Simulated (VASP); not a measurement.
Nb:

```
Nb
1.0
    -1.66395    1.66395    1.66395
     1.66395   -1.66395    1.66395
     1.66395    1.66395   -1.66395
Nb
1
Cartesian
  0.0000 0.0000 0.0000
```

| Item | Value |
| --- | --- |
| Program | VASP 6.6.1 |
| Task | relaxation of volume and atoms at fixed shape |
| Functional | PBEsol |
| Potentials or basis | VASP PAW PBE potentials, release 64 (Nb_sv) |
| Cutoff | 500 eV |
| k mesh | 9 × 9 × 9 |
| Occupations | fermi-dirac, width 0.02 eV |
| Spin | no spin polarisation |

At the start: pressure -9.1 GPa; volume 18.43 Å³/atom.

Task: How do energy, volume and symmetry change on relaxing?

Result: Over 4 steps the energy falls by 29.5 meV/atom and the volume is 17.43 Å³/atom (-5.4 %); space group Im-3m (No. 229, to 0.1 Å) before and after.

The path:
| step | energy change (eV) | largest force (eV/Å) | pressure (GPa) | volume (Å³) |
| --- | --- | --- | --- | --- |
| 1 | 0.0000 | 0.0000 | -9.08 | 18.43 |
| 2 | 0.0769 | 0.0000 | 22.83 | 15.78 |
| 3 | -0.0295 | 0.0000 | -0.22 | 17.45 |
| 4 | -0.0295 | 0.0000 | -0.02 | 17.43 |

Final structure:
```
Nb
1.0
    -1.63350    1.63350    1.63350
     1.63350   -1.63350    1.63350
     1.63350    1.63350   -1.63350
Nb
1
Direct
  0.00000 0.00000 0.00000
```

Caveat: the PAW data sets were made with another functional, which shifts forces and pressure a little.

Run time: the PBEsol cell relaxation behind this took 13 s of wall time on one MPI rank of Intel Xeon 8481C. Launch command: `mpirun -np 1 vasp_std > vasp.out`. The host was shared with other jobs.
